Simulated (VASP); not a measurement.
# PbF2 (I4/mmm) in VASP: a series of runs, part 2 of 2

VASP 6.6.1. Earlier steps stand in the parts before.

**4. Single point, PBE (uniaxial z strain +4.5%)**

The input, INCAR:

```
PREC     = Accurate       # precision mode
ENCUT    = 520            # plane-wave cutoff, eV
EDIFF    = 1E-6           # SCF threshold, eV
ISMEAR   = -1             # smearing method
SIGMA    = 0.02           # smearing width, eV
LREAL    = F              # projectors in reciprocal space
LASPH    = T              # aspherical terms in the spheres
NELM     = 100            # most SCF steps
ALGO     = Normal         # electronic algorithm
ISIF     = 2              # what is computed and relaxed
LWAVE    = F              # write WAVECAR
LCHARG   = F              # write CHGCAR
GGA      = PE             # functional
NBANDS   = 21             # bands
```

The input, KPOINTS:

```
regular mesh
0
Gamma
  8 8 8
```

The input, POSCAR:

```
PbF2
1.0
    0.0000000000      2.9604388914      3.0942507293
    2.9604388914      0.0000000000      3.0942507293
    2.9604388914      2.9604388914      0.0000000000
Pb F
1 2
Direct
    0.0000000000      0.0000000000      0.0000000000
    0.2500000000      0.2500000000      0.2500000000
    0.7500000000      0.7500000000      0.7500000000
```

Launch:

```console
cat potpaw_PBE.64/Pb_d/POTCAR potpaw_PBE.64/F/POTCAR > POTCAR
mpirun -np 1 vasp_std > vasp.out
```

Wall time 45 s (1 thread of Intel Xeon Platinum 8488C (Sapphire Rapids), shared host); peak memory 0.21 GiB.

It converged, with:

* Free energy: -14.3389 eV
* Pressure: -0.5 GPa
* Band gap on the k mesh: 4.30 eV (least direct gap 4.51 eV)

Stress tensor (GPa, compression positive):
```
 0.28  0.00  0.00
 0.00  0.28  0.00
 0.00  0.00 -2.14
```

Levels at points of the mesh, in eV from the valence-band top:
| k point | band 10 | band 11 | band 12 | band 13 | band 14 | band 15 | band 16 | band 17 | band 18 | band 19 |
| --- | --- | --- | --- | --- | --- | --- | --- | --- | --- | --- |
| (0.00, 0.00, 0.00) | -2.29 | -2.21 | -1.96 | -1.68 | -1.68 | 6.61 | 6.61 | 6.81 | 10.48 | 14.60 |
| (0.50, 0.00, 0.00) | -2.48 | -2.38 | -1.97 | -1.92 | -0.06 | 4.95 | 7.45 | 7.51 | 13.10 | 13.44 |
| (0.50, 0.50, 0.00) | -3.21 | -1.49 | -1.33 | -1.33 | -0.06 | 4.45 | 7.72 | 7.72 | 8.98 | 13.73 |
| (0.50, 0.00, 0.50) | -3.27 | -1.50 | -1.31 | -1.30 | -0.28 | 4.30 | 7.50 | 7.83 | 8.99 | 14.10 |

Caveat: the cell differs from its parent crystal (uniaxial z strain +4.5%); the structure was generated, so it needn't be the stable form of PbF2; spin-orbit coupling is left out, which moves the levels of the heavy elements. A k mesh can miss the band edges.

**5. Single point, r2SCAN (epitaxial xy strain +1.1%)**

The input, POSCAR:

```
PbF2
1.0
    0.0000000000      2.9938918508      2.9264370769
    2.9938918508      0.0000000000      2.9264370769
    2.9938918508      2.9938918508      0.0000000000
Pb F
1 2
Direct
    0.0000000000      0.0000000000      0.0000000000
    0.2500000000      0.2500000000      0.2500000000
    0.7500000000      0.7500000000      0.7500000000
```

The input, INCAR.step1:

```
SYSTEM = PbF2
ALGO     = Normal         ! electronic algorithm
EDIFF    = 1E-4           ! SCF threshold, eV
ENCUT    = 520            ! plane-wave cutoff, eV
GGA      = PE             ! functional
ISMEAR   = 0              ! smearing method
LASPH    = .TRUE.         ! aspherical terms in the spheres
LCHARG   = .FALSE.        ! write CHGCAR
LREAL    = .FALSE.        ! projectors in reciprocal space
LWAVE    = .TRUE.         ! write WAVECAR
NBANDS   = 21             ! bands
NELM     = 60             ! most SCF steps
PREC     = Accurate       ! precision mode
SIGMA    = 0.01           ! smearing width, eV
```

The input, INCAR.step2:

```
SYSTEM = PbF2
ALGO     = Normal         ! electronic algorithm
EDIFF    = 1E-6           ! SCF threshold, eV
ENCUT    = 520            ! plane-wave cutoff, eV
ISIF     = 2              ! what is computed and relaxed
ISMEAR   = 0              ! smearing method
ISTART   = 1            
LASPH    = .TRUE.         ! aspherical terms in the spheres
LCHARG   = .FALSE.        ! write CHGCAR
LMIXTAU  = .TRUE.       
LREAL    = .FALSE.        ! projectors in reciprocal space
LWAVE    = .FALSE.        ! write WAVECAR
METAGGA  = R2SCAN         ! meta-GGA
NBANDS   = 21             ! bands
NELM     = 60             ! most SCF steps
PREC     = Accurate       ! precision mode
SIGMA    = 0.01           ! smearing width, eV
```

The input, KPOINTS:

```
k-points
0
G
  8 8 8
  0 0 0
```

Launch:

```console
cat potpaw_PBE.64/Pb_d/POTCAR potpaw_PBE.64/F/POTCAR > POTCAR
cp INCAR.step1 INCAR
mpirun -np 1 vasp_std > vasp.out
cp INCAR.step2 INCAR
mpirun -np 1 vasp_std > vasp.out
```

Wall time 2.6 min (1 thread of Intel Xeon Platinum 8488C (Sapphire Rapids), shared host); peak memory 0.22 GiB.

It converged, with:

| Property | Result |
| --- | --- |
| Free energy | -70.1581 eV |
| Pressure | -0.9 GPa |
| Band gap on the k mesh | 4.84 eV (least direct gap 5.06 eV) |

Stress tensor (GPa, compression positive):
```
-1.32  0.00  0.00
 0.00 -1.32  0.00
 0.00  0.00 -0.09
```

Levels at points of the mesh, in eV from the valence-band top:
```csv
k point,band 12,band 13,band 14,band 15,band 16,band 17
"(0.00, 0.00, 0.00)",-2.18,-2.18,-2.03,7.17,7.29,7.29
"(0.50, 0.00, 0.00)",-2.33,-2.30,-0.10,5.33,8.15,8.19
"(0.50, 0.50, 0.00)",-1.75,-1.65,-0.28,4.84,8.36,8.36
"(0.50, 0.00, 0.50)",-1.75,-1.66,-0.15,4.91,8.29,8.47
```

Caveat: the cell differs from its parent crystal (epitaxial xy strain +1.1%); the structure was generated, so it needn't be the stable form of PbF2; the PAW data sets were made with another functional, which shifts forces and pressure a little; spin-orbit coupling is left out, which moves the levels of the heavy elements.

**6. Overview**

| level | cell | smearing | gap on the mesh (eV) | pressure (GPa) |
| --- | --- | --- | --- | --- |
| PBE | a = 4.187, b = 4.187, c = 4.234 Å, angles 59.6, 59.6, 60.8°, 3 atoms | fermi-dirac 0.02 eV | 4.33 | 1.9 |
| PBE | a = 4.187, b = 4.240, c = 4.240 Å, angles 59.2, 60.4, 60.4°, 3 atoms | fermi-dirac 0.02 eV | 4.37 | 0.8 |
| PBE | a = 4.282, b = 4.282, c = 4.187 Å, angles 60.7, 60.7, 58.5°, 3 atoms | fermi-dirac 0.02 eV | 4.30 | -0.5 |
| r2SCAN | a = 4.187, b = 4.187, c = 4.234 Å, angles 59.6, 59.6, 60.8°, 3 atoms | gaussian 0.01 eV | 4.84 | -0.9 |

Alike in all rows: task single point; potentials or basis VASP PAW PBE potentials, release 64 (Pb_d, F); no spin polarisation; k mesh 8 × 8 × 8; cutoff (eV) 520.

Caveats: the structure was generated, so it needn't be the stable form of PbF2; spin-orbit coupling is left out, which moves the levels of the heavy elements; the PAW data sets were made with another functional, which shifts forces and pressure a little (at least some runs).

Absolute energies hang on the potentials; compare differences alone.
